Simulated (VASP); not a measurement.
YHg, 2 atoms in the cell. It takes space group Cmmm (No. 65, orthorhombic). The conventional cell has a = 5.103 Å, b = 5.311 Å, c = 3.682 Å, α = 90.00°, β = 90.00°, γ = 90.00°. Within 4.1 Å of Y (site symmetry mmm) lie 8 Hg at 3.15 to 3.23 Å and 6 Y at 3.68 Å. Hg (site symmetry mmm) has 8 Y at 3.15 to 3.23 Å and 6 Hg at 3.68 Å within 4.1 Å.  This cell differs from its parent crystal: strain -0.0400 x Voigt [0, 0, 0, 0, 0, 1].

- Program: VASP 6.6.1
- Task: single point
- Functional: r2SCAN
- Potentials or basis: VASP PAW PBE potentials, release 64 (Y_sv, Hg)
- Cutoff: 520 eV
- k mesh: 14 × 14 × 14
- Occupations: gaussian, width 0.15 eV
- Spin: no spin polarisation
- Dipole correction: no
- Further INCAR settings: ALGO = Normal; EDIFF = 1e-07; NBANDS = 18

Potentials or basis: VASP PAW PBE potentials, release 64 (Y_sv, Hg).

Launch:

```bash
$ cat potpaw_PBE.64/Y_sv/POTCAR potpaw_PBE.64/Hg/POTCAR > POTCAR
$ cp INCAR.step1 INCAR
$ mpirun -np 1 vasp_std > vasp.out
$ cp INCAR.step2 INCAR
$ mpirun -np 1 vasp_std > vasp.out
```

Hardware: 1 thread of Intel Xeon 8259CL, with other jobs on the host.

Question: Estimate the wall time of this run.

Answer: Wall time 40 min on 1 thread of Intel Xeon 8259CL, on a shared host, peak memory 0.57 GiB. Counts: k points 456.
